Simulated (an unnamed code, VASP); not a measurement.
# One calculation of BaO, two programs

File POSCAR:

```
BaO
1.0
    0.0000000000      2.8551009620      2.8551009620
    2.8551009620      0.0000000000      2.8551009620
    2.8551009620      2.8551009620      0.0000000000
Ba O
1 1
Direct
    0.0000000000      0.0000000000      0.0000000000
    0.5000000000      0.5000000000      0.5000000000
```

Contents of INCAR.step1:

```
SYSTEM = BaO
ALGO = Normal
EDIFF = 1E-5
ENCUT = 520
GGA = PE
GGA_COMPAT = .FALSE.
ISIF = 2
ISMEAR = 0
LASPH = .TRUE.
LREAL = .FALSE.
LWAVE = .TRUE.
NBANDS = 15
NELM = 120
PREC = Accurate
SIGMA = 0.01
```

File INCAR.step2:

```
SYSTEM = BaO
ALGO = Normal
EDIFF = 1E-6
ENCUT = 520
GGA = PE
GGA_COMPAT = .FALSE.
HFSCREEN = 0.2079
ISIF = 2
ISMEAR = 0
ISTART = 1
LASPH = .TRUE.
LCHARG = .TRUE.
LELF = .TRUE.
LHFCALC = .TRUE.
LREAL = .FALSE.
LVHAR = .TRUE.
LWAVE = .FALSE.
NBANDS = 15
NELM = 120
PREC = Accurate
PRECFOCK = Normal
SIGMA = 0.01
```

The input KPOINTS:

```
k-points
0
G
  6 6 6
  0 0 0
```

Input for the unnamed code:

```yaml
crystal:
  lattice:
    - [0.0, 2.855100962, 2.855100962]
    - [2.855100962, 0.0, 2.855100962]
    - [2.855100962, 2.855100962, 0.0]
  atoms:
    - { symbol: Ba, position: [0.0, 0.0, 0.0] }
    - { symbol: O, position: [0.5, 0.5, 0.5] }
kpoints:
  mp_grid: { grid: [6, 6, 6] }
  band_path:
    path:
      - [0.0, 0.0, 0.0]
      - [0.5, 0.0, 0.5]
      - [0.625, 0.25, 0.625]
      - [0.375, 0.375, 0.75]
      - [0.5, 0.5, 0.5]
      - [0.5, 0.25, 0.75]
      - [0.0, 0.5, 0.5]
    npoints: 1
hamiltonian:
  xc: hse06
scf:
  occupations: { method: fixed }
  n_extra_bands: 4
output:
  forces: true
  stress: true
  eigenvalues: true
```

Change from the starting cell: hydrostatic strain +3.0%.

Alike in both runs: task single point; functional HSE06; k mesh 6 × 6 × 6; no spin polarisation.

|  | VASP | unnamed code |
| --- | --- | --- |
| version | VASP 6.6.1 | unnamed code |
| potentials or method | VASP PAW PBE potentials, release 64 (Ba_sv, O) | plane waves, PAW |
| plane-wave cutoff (eV) | 520 | 420 |
| occupations | gaussian, width 0.01 eV | fixed |
| valence electrons in the cell | 16 | 16 |

The unnamed code gave:

| Item | Value |
| --- | --- |
| gap on the k mesh at the Fermi level (eV) | 3.57 |
| pressure (GPa) | -5.8 |

**Question.** Which values does VASP return?

**Answer.** gap on the k mesh at the Fermi level (eV): 3.51; pressure (GPa): -4.7.

The unnamed code's warnings: stress exchange threshold loose, stress scf threshold loose.

Spin-orbit coupling is off throughout.

Run times:

|  | unnamed code | VASP |
| --- | --- | --- |
| wall time | 26 s | not given |
| run on | 2 threads | 1 core |
| processor | AMD EPYC 7R13 (Zen 3) | AMD EPYC 7R13 (Zen 3) |
| GPUs | 1 NVIDIA H100 GPU | none |
| launch command | not recorded | `mpirun -np 1 vasp_std > vasp.out` |

Each run was timed once on a host shared with other jobs, which can slow it. A time includes anything else that the run computed. The unnamed code was a development build.
